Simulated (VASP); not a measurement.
# CrGe4Mo (P4/mmm) in VASP: further runs

The runs below take CrGe4Mo through single point, with PBE.

Program: VASP 6.6.1. These are calculated values, not measurements. Logs are shortened: lines on timing, memory, paths and dates and some standing lists are left out, and cuts for length are marked.

## (1) The cell of the first run

Symmetry: P4/mmm, No. 123, tetragonal system. The conventional cell has a = 3.290 Å, b = 3.290 Å, c = 8.170 Å, α = 90.00°, β = 90.00°, γ = 90.00°. Within 3.5 Å of Cr (site symmetry 4/mmm) lie 10 Ge at 2.65 to 2.73 Å and 4 Cr at 3.29 Å. Within 3.6 Å of Ge (site symmetry 4mm) lie 4 Mo at 2.69 Å and 9 Ge at 2.71 to 3.29 Å and 1 Cr at 2.73 Å. Ge (site symmetry 4mm) has 9 Ge at 2.55 to 3.29 Å and 4 Cr at 2.65 Å and 1 Mo at 2.81 Å within 3.4 Å. Within 3.6 Å of Mo (site symmetry 4/mmm) lie 10 Ge at 2.69 to 2.81 Å and 4 Mo at 3.29 Å.

## (2) Single point, PBE, collinear spin, ferromagnetic start

INCAR reads:

```
SYSTEM = CrGe4Mo
  PREC = Accurate
  ENCUT = 520
  EDIFF = 1E-7
  ISMEAR = 0
  SIGMA = 0.1
  LREAL = .False.
  LASPH = .True.
  NELM = 150
  ALGO = Normal
  ISIF = 2
  LWAVE = .False.
  LCHARG = .False.
  ISPIN = 2
  MAGMOM = 3 0 0 0 0 1
  LORBIT = 11
  LMAXMIX = 4
  GGA = PE
  NBANDS = 54
```

KPOINTS reads:

```
Automatic mesh
0
Gamma
  6 6 2
  0 0 0
```

POSCAR reads:

```
CrGe4Mo
1.0
    3.2902351000      0.0000000000      0.0000000000
    0.0000000000      3.2902351000      0.0000000000
    0.0000000000      0.0000000000      8.1700603000
Cr Ge Mo
1 4 1
Direct
    0.0000000000      0.0000000000      0.0000000000
    0.0000000000      0.0000000000      0.6661190000
    0.5000000000      0.5000000000      0.1562800000
    0.0000000000      0.0000000000      0.3338810000
    0.5000000000      0.5000000000      0.8437200000
    0.5000000000      0.5000000000      0.5000000000
```

Potentials or basis: VASP PAW PBE potentials, release 64 (Cr_pv, Ge_d, Mo_sv).

Launch:

```bash
> cat potpaw_PBE.64/Cr_pv/POTCAR potpaw_PBE.64/Ge_d/POTCAR potpaw_PBE.64/Mo_sv/POTCAR > POTCAR
> mpirun -np 1 vasp_std > vasp.out
```

OUTCAR:

```text
SYSTEM = CrGe4Mo
   PREC = Accurate
   ENCUT = 520
   EDIFF = 1E-7
   ISMEAR = 0
   LREAL = .False.
   LASPH = .True.
   NELM = 150
   ISIF = 2
   ISPIN = 2
   LORBIT = 11
   GGA = PE

 ion  position               nearest neighbor table
   1  0.000  0.000  0.000-   3 2.65   5 2.65   3 2.65   5 2.65   3 2.65   5 2.65   3 2.65   5 2.65
                             4 2.73   2 2.73
   2  0.000  0.000  0.666-   6 2.69   6 2.69   6 2.69   6 2.69   4 2.71   1 2.73   5 2.74   5 2.74
                             5 2.74   5 2.74
   3  0.500  0.500  0.156-   5 2.55   1 2.65   1 2.65   1 2.65   1 2.65   4 2.74   4 2.74   4 2.74
                             4 2.74   6 2.81
   4  0.000  0.000  0.334-   6 2.69   6 2.69   6 2.69   6 2.69   2 2.71   1 2.73   3 2.74   3 2.74
                             3 2.74   3 2.74
   5  0.500  0.500  0.844-   3 2.55   1 2.65   1 2.65   1 2.65   1 2.65   2 2.74   2 2.74   2 2.74
                             2 2.74   6 2.81
   6  0.500  0.500  0.500-   2 2.69   4 2.69   2 2.69   4 2.69   2 2.69   4 2.69   2 2.69   4 2.69
                             3 2.81   5 2.81

  LATTYP: Found a simple tetragonal cell.
 ALAT       =     3.2902351000
 C/A-ratio  =     2.4831235616

  Lattice vectors:

 A1 = (   3.2902351000,   0.0000000000,   0.0000000000)
 A2 = (   0.0000000000,   3.2902351000,   0.0000000000)
 A3 = (   0.0000000000,   0.0000000000,   8.1700603000)

Analysis of symmetry for initial positions (statically):
=====================================================================
 Subroutine PRICEL returns:
 Original cell was already a primitive cell.

 Routine SETGRP: Setting up the symmetry group for a
 simple tetragonal supercell.

 Subroutine GETGRP returns: Found 16 space group operations
 (whereof 16 operations were pure point group operations)
 out of a pool of 16 trial point group operations.

The static configuration has the point symmetry D_4h.

Analysis of symmetry for dynamics (positions and initial velocities):
=====================================================================
 Subroutine PRICEL returns:
 Original cell was already a primitive cell.

 Routine SETGRP: Setting up the symmetry group for a
 simple tetragonal supercell.

 Subroutine GETGRP returns: Found 16 space group operations
 (whereof 16 operations were pure point group operations)
 out of a pool of 16 trial point group operations.

The dynamic configuration has the point symmetry D_4h.

Analysis of structural, dynamic, and magnetic symmetry:
=====================================================================
 Subroutine PRICEL returns:
 Original cell was already a primitive cell.

 Routine SETGRP: Setting up the symmetry group for a
 simple tetragonal supercell.

 Subroutine GETGRP returns: Found 16 space group operations
 (whereof 16 operations were pure point group operations)
 out of a pool of 16 trial point group operations.

The overall configuration has the point symmetry D_4h.

 Subroutine INISYM returns: Found 16 space group operations
 (whereof 16 operations are pure point group operations),
 and found     1 'primitive' translations

----------------------------------------------------------------------------------------

                                     Primitive cell

  volume of cell :      88.4462

  direct lattice vectors                    reciprocal lattice vectors
     3.290235100  0.000000000  0.000000000     0.303929649  0.000000000  0.000000000
     0.000000000  3.290235100  0.000000000     0.000000000  0.303929649  0.000000000
     0.000000000  0.000000000  8.170060300     0.000000000  0.000000000  0.122398117

  length of vectors
     3.290235100  3.290235100  8.170060300     0.303929649  0.303929649  0.122398117

  position of ions in fractional coordinates (direct lattice)
     0.000000000  0.000000000  0.000000000
     0.000000000  0.000000000  0.666119000
     0.500000000  0.500000000  0.156280000
     0.000000000  0.000000000  0.333881000
     0.500000000  0.500000000  0.843720000
[... 42 lines left out ...]
  0.500000  0.000000  0.000000      2.000000
  0.166667  0.166667  0.000000      4.000000
  0.333333  0.166667  0.000000      8.000000
[... 12 lines left out ...]
  0.500000  0.333333  0.500000      4.000000
  0.500000  0.500000  0.500000      1.000000
   k-points           NKPTS =     20   k-points in BZ     NKDIM =     20   number of bands    NBANDS=     54
   number of dos      NEDOS =    301   number of ions     NIONS =      6
   total plane-waves  NPLWV =  36864
   dimension x,y,z NGX =    24 NGY =   24 NGZ =   64
   dimension x,y,z NGXF=    48 NGYF=   48 NGZF=  128
   ions per type =               1   4   1
   NGX,Y,Z   is equivalent  to a cutoff of  12.13, 12.13, 13.02 a.u.
   NGXF,Y,Z  is equivalent  to a cutoff of  24.25, 24.25, 26.05 a.u.
 SYSTEM =  CrGe4Mo
   PREC   = accura    normal or accurate (medium, high low for compatibility)
   ISTART =      0    job   : 0-new  1-cont  2-samecut
   ICHARG =      2    charge: 1-file 2-atom 10-const
   ISPIN  =      2    spin polarized calculation?
   LNONCOLLINEAR =      F non collinear calculations
   LSORBIT =      F    spin-orbit coupling
   LASPH  =      T    aspherical Exc in radial PAW
   ENCUT  =  520.0 eV  38.22 Ry    6.18 a.u.   6.12  6.12 15.19*2*pi/ulx,y,z
   NELM   =    150;   NELMIN=  2; NELMDL= -5     # of ELM steps
   EDIFF  = 0.1E-06   stopping-criterion for ELM
   LREAL  =      F    real-space projection
   EDIFFG = 0.1E-05   stopping-criterion for IOM
   NSW    =      0    number of steps for IOM
   IBRION =     -1    ionic relax: 0-MD 1-quasi-New 2-CG
   NFREE  =      0    steps in history (QN), initial steepest desc. (CG)
   ISIF   =      2    stress and relaxation
   ISYM   =      2    0-nonsym 1-usesym 2-fastsym
   POTIM  = 0.5000    time-step for ionic-motion
   TEBEG  =    0.0;   TEEND  =   0.0 temperature during run
   PSTRESS=    0.0 pullay stress
   NELECT =      82.0000    total number of electrons
   NUPDOWN=      -1.0000    fix difference up-down
   EMIN   =  10.00;   EMAX   =-10.00  energy-range for DOS
   EFERMI =   0.00;   METHOD = LEGACY
   ISMEAR =     0;   SIGMA  =   0.10  broadening in eV -4-tet -1-fermi 0-gaus
   EFERMI_NEDOS =   21; number of points for ismear=-14 and -15
   IALGO  =     38    algorithm
   IMIX   =      4    mixing-type and parameters
     AMIX     =   0.40;   BMIX     =  1.00
     AMIX_MAG =   1.60;   BMIX_MAG =  1.00
  volume/ion in A,a.u.               =      14.74        99.48
  Fermi-wavevector in a.u.,A,eV,Ry     =   1.596319  3.016606 34.670842  2.548235
  Thomas-Fermi vector in A             =   2.694100
   LORBIT       =     11    0 simple, 1 ext, 2 COOP (PROOUT), +10 PAW based schemes
   GGA     = PE    functional components
   LHFCALC =     F    Hartree Fock is set to
   AEXX    =    0.0000 exact exchange contribution
   IVDW    =     0    specifies the selected vdW correction
   LEPSILON=     F    determine dielectric tensor
   LRPA    =     F    only Hartree local field effects (RPA)
 spin polarized calculation
 Gauss-broadening in eV      SIGMA  =   0.10
  energy-cutoff  :      520.00
  volume of cell :       88.45
 maximum number of plane-waves:      2416
   NGX = 13   NGY = 13   NGZ = 31

 number of electron      82.0000018 magnetization       0.0001373

 number of electron      82.0000018 magnetization      -0.0004047

 Free energy of the ion-electron system (eV)
  ---------------------------------------------------
  ext. energy  EPLUGINS =         0.00000000
  ---------------------------------------------------
  free energy    TOTEN  =       -38.69310337 eV

  energy without entropy =      -38.67915477  energy(sigma->0) =      -38.68612907

 E-fermi :   9.7976     XC(G=0): -12.7324

 val. band max:        9.7831060967   @ k =   0.5000   0.0000   0.5000
 cond. band min:       9.8110142527   @ k =   0.1667   0.0000   0.0000
 fundamental gap:      0.0279081560
 Fermi energy:         9.7976391869

 spin component 1

 k-point     1 :       0.0000    0.0000    0.0000
  band No.  band energies     occupation
      1     -50.9603      1.00000
      2     -33.1252      1.00000
      3     -33.1252      1.00000
      4     -32.9777      1.00000
      5     -25.1121      1.00000
      6     -25.0184      1.00000
[... 1109 lines left out ...]
     52      14.1633      0.00000
     53      14.5807      0.00000
 Fermi energy:         9.7976391869

 spin component 2

 k-point     1 :       0.0000    0.0000    0.0000
  band No.  band energies     occupation
      1     -50.9603      1.00000
      2     -33.1256      1.00000
      3     -33.1256      1.00000
      4     -32.9782      1.00000
      5     -25.1121      1.00000
      6     -25.0184      1.00000
[... 1109 lines left out ...]
     52      14.1633      0.00000
     53      14.5807      0.00000
 [bands above 53 left out]

------------------------ aborting loop because EDIFF is reached ----------------------------------------

  FORCE on cell =-STRESS in cart. coord.  units (eV):
  Direction    XX          YY          ZZ          XY          YZ          ZX
  --------------------------------------------------------------------------------------
  -------------------------------------------------------------------------------------
  Total        0.0546130      0.0546130      0.4051497      0.0000000     -0.0000000      0.0000000
  in kB        0.9892997      0.9892997      7.3391697      0.0000000     -0.0000000      0.0000000
  external PRESSURE =       3.1059230 kB  Pullay stress =       0.0000000 kB

 VOLUME and BASIS-vectors are now :
 -----------------------------------------------------------------------------
  energy-cutoff  :      520.00
  volume of cell :       88.45
      direct lattice vectors                 reciprocal lattice vectors
     3.290235100  0.000000000  0.000000000     0.303929649  0.000000000  0.000000000
     0.000000000  3.290235100  0.000000000     0.000000000  0.303929649  0.000000000
     0.000000000  0.000000000  8.170060300     0.000000000  0.000000000  0.122398117

 POSITION                                       TOTAL-FORCE (eV/Angst)
 -----------------------------------------------------------------------------------
      0.00000      0.00000      0.00000        -0.000000     -0.000000      0.000000
      0.00000      0.00000      5.44223         0.000000     -0.000000      0.034067
      1.64512      1.64512      1.27682         0.000000      0.000000      0.022443
      0.00000      0.00000      2.72783        -0.000000     -0.000000     -0.034067
      1.64512      1.64512      6.89324        -0.000000      0.000000     -0.022443
      1.64512      1.64512      4.08503        -0.000000     -0.000000      0.000000
 -----------------------------------------------------------------------------------
    total drift:                                0.000000     -0.000000      0.000000

  FREE ENERGIE OF THE ION-ELECTRON SYSTEM (eV)
  ---------------------------------------------------
  free  energy   TOTEN  =       -38.6931033684 eV

  energy  without entropy=      -38.6791547679  energy(sigma->0) =      -38.68612907

 total charge

# of ion       s       p       d       tot
------------------------------------------
    1        0.259   6.249   4.276  10.784
    2        1.135   1.203  10.094  12.431
    3        1.136   1.176  10.088  12.400
    4        1.135   1.203  10.094  12.431
    5        1.136   1.176  10.088  12.400
    6        2.252   6.157   4.070  12.479
--------------------------------------------------
tot          7.052  17.164  48.710  72.926

 magnetization (x)

# of ion       s       p       d       tot
------------------------------------------
    1       -0.000  -0.000  -0.000  -0.000
    2       -0.000   0.000   0.000   0.000
    3        0.000   0.000   0.000   0.000
    4       -0.000   0.000   0.000   0.000
    5        0.000   0.000   0.000   0.000
    6        0.000   0.000   0.000   0.000
--------------------------------------------------
tot          0.000   0.000  -0.000  -0.000
```

It took 1.9 min on 1 thread of Intel Xeon 6975P-C (Granite Rapids), shared host; peak memory 0.3 GiB.

What came out:

```yaml
Free_energy: -38.6931 eV
Pressure: 0.3 GPa
Largest_force: 0.034 eV/Å
Band_gap_on_the_k_mesh: zero (filled and empty bands overlap)
Net_moment: 0.00 μB per cell
Valence_electrons_inside_the_program's_atomic_spheres: Cr 10.78; Ge 12.43, 12.40 (each value once); Mo 12.48
```

Forces in eV/Å, atoms in the order of the input:
```
Cr   0.000  0.000  0.000
Ge   0.000  0.000  0.034
Ge   0.000  0.000  0.022
Ge   0.000  0.000 -0.034
Ge   0.000  0.000 -0.022
Mo   0.000  0.000  0.000
```

Caveat: the k points lie up to 0.38 Å⁻¹ apart, too coarse for converged energies and pressures of a metal.

## (3) Single point, PBE (15.63 Å³/atom)

This run uses another cell than the first one, of 15.63 Å³/atom.

INCAR reads:

```
SYSTEM = CrGe4Mo
  PREC = Accurate
  ENCUT = 520
  EDIFF = 1E-7
  ISMEAR = 0
  SIGMA = 0.1
  LREAL = .FALSE.
  LASPH = .TRUE.
  NELM = 60
  ALGO = Normal
  ISIF = 2
  LWAVE = .FALSE.
  LCHARG = .TRUE.
  GGA = PE
  LELF = .TRUE.
  LVHAR = .TRUE.
  NBANDS = 50
```

KPOINTS reads:

```
regular mesh
0
G
  12 12 6
  0 0 0
```

POSCAR reads:

```
CrGe4Mo
1.0
    3.3535073962      0.0000000000      0.0000000000
    0.0000000000      3.3535073962      0.0000000000
    0.0000000000      0.0000000000      8.3365517850
Cr Ge Mo
1 4 1
Direct
    0.0000000000      0.0000000000      0.0000000000
    0.0000000000      0.0000000000      0.6642416483
    0.5000000000      0.5000000000      0.1557944253
    0.0000000000      0.0000000000      0.3357583517
    0.5000000000      0.5000000000      0.8442055747
    0.5000000000      0.5000000000      0.5000000000
```

Potentials or basis: VASP PAW PBE potentials, release 64 (Cr_pv, Ge_d, Mo_sv).

Launch:

```bash
> cat potpaw_PBE.64/Cr_pv/POTCAR potpaw_PBE.64/Ge_d/POTCAR potpaw_PBE.64/Mo_sv/POTCAR > POTCAR
> mpirun -np 1 vasp_std > vasp.out
```

OUTCAR:

```text
SYSTEM = CrGe4Mo
   PREC = Accurate
   ENCUT = 520
   EDIFF = 1E-7
   ISMEAR = 0
   LREAL = .FALSE.
   LASPH = .TRUE.
   NELM = 60
   ISIF = 2
   GGA = PE

 ion  position               nearest neighbor table
   1  0.000  0.000  0.000-   3 2.70   5 2.70   3 2.70   5 2.70   3 2.70   5 2.70   3 2.70   5 2.70
                             4 2.80   2 2.80
   2  0.000  0.000  0.664-   6 2.74   6 2.74   6 2.74   6 2.74   4 2.74   1 2.80   5 2.81   5 2.81
                             5 2.81   5 2.81
   3  0.500  0.500  0.156-   5 2.60   1 2.70   1 2.70   1 2.70   1 2.70   4 2.81   4 2.81   4 2.81
                             4 2.81   6 2.87
   4  0.000  0.000  0.336-   6 2.74   6 2.74   6 2.74   6 2.74   2 2.74   1 2.80   3 2.81   3 2.81
                             3 2.81   3 2.81
[... 1485 lines left out ...]
  Total       -4.3629119     -4.3629119     -4.3754982      0.0000000     -0.0000000     -0.0000000
  in kB      -74.5593366    -74.5593366    -74.7744279      0.0000000     -0.0000000     -0.0000000
  external PRESSURE =     -74.6310337 kB  Pullay stress =       0.0000000 kB

 VOLUME and BASIS-vectors are now :
 -----------------------------------------------------------------------------
  energy-cutoff  :      520.00
  volume of cell :       93.75
      direct lattice vectors                 reciprocal lattice vectors
     3.353507396  0.000000000  0.000000000     0.298195257  0.000000000  0.000000000
     0.000000000  3.353507396  0.000000000     0.000000000  0.298195257  0.000000000
     0.000000000  0.000000000  8.336551785     0.000000000  0.000000000  0.119953672

 POSITION                                       TOTAL-FORCE (eV/Angst)
 -----------------------------------------------------------------------------------
      0.00000      0.00000      0.00000        -0.000000      0.000000      0.000000
      0.00000      0.00000      5.53748        -0.000000      0.000000      0.010118
      1.67675      1.67675      1.29879        -0.000000     -0.000000     -0.005412
      0.00000      0.00000      2.79907         0.000000      0.000000     -0.010118
      1.67675      1.67675      7.03776        -0.000000      0.000000      0.005412
      1.67675      1.67675      4.16828        -0.000000      0.000000      0.000000
 -----------------------------------------------------------------------------------
    total drift:                                0.000000      0.000000      0.000000

  FREE ENERGIE OF THE ION-ELECTRON SYSTEM (eV)
  ---------------------------------------------------
  free  energy   TOTEN  =       -38.5742262012 eV

  energy  without entropy=      -38.5673048359  energy(sigma->0) =      -38.57076552
```

OSZICAR:

```text
N       E                     dE             d eps       ncg     rms          rms(c)
DAV:   1     0.103552998325E+04    0.10355E+04   -0.38484E+04 14490   0.445E+03
DAV:   2     0.146391932112E+03   -0.88914E+03   -0.85645E+03 11208   0.102E+03
DAV:   3    -0.274275920250E+02   -0.17382E+03   -0.16714E+03 11464   0.272E+02
DAV:   4    -0.417124113576E+02   -0.14285E+02   -0.13762E+02 13638   0.788E+01
[... 11 lines left out ...]
DAV:  16    -0.385742318763E+02    0.33176E-05   -0.17742E-05 13348   0.102E-01    0.643E-02
DAV:  17    -0.385742280512E+02    0.38250E-05   -0.56930E-06 15344   0.162E-02    0.282E-02
DAV:  18    -0.385742264007E+02    0.16505E-05   -0.22890E-06 11920   0.130E-02    0.467E-03
DAV:  19    -0.385742262375E+02    0.16327E-06   -0.42367E-07 10662   0.653E-03    0.126E-03
DAV:  20    -0.385742262012E+02    0.36256E-07   -0.59012E-08  6098   0.242E-03
   1 F= -.38574226E+02 E0= -.38570766E+02  d E =-.692137E-02
```

stdout:

```text
POSCAR found type information on POSCAR CrGeMo
 POSCAR found :  3 types and       6 ions
 scaLAPACK will be used
 LDA part: xc-table for (Slater+PW92), standard interpolation
 POSCAR, INCAR and KPOINTS ok, starting setup
 FFT: planning ... GRIDC
 FFT: planning ... GRID_SOFT
 FFT: planning ... GRID
 WAVECAR not read
 entering main loop
```

Wall time 5.7 min (1 thread of Intel Xeon 6975P-C (Granite Rapids), shared host); peak memory 0.54 GiB.

What came out:

```
Free energy            : -38.5742 eV
Pressure               : -7.5 GPa
Largest force          : 0.010 eV/Å
Band gap on the k mesh : zero (bands 41 and 42 overlap by 0.69 eV)
```

Forces in eV/Å, atoms in the order of the input:
```
Cr   0.000  0.000  0.000
Ge   0.000  0.000  0.010
Ge   0.000  0.000 -0.005
Ge   0.000  0.000 -0.010
Ge   0.000  0.000  0.005
Mo   0.000  0.000  0.000
```

Caveat: the cell stands under tension; the run has no spin polarisation.
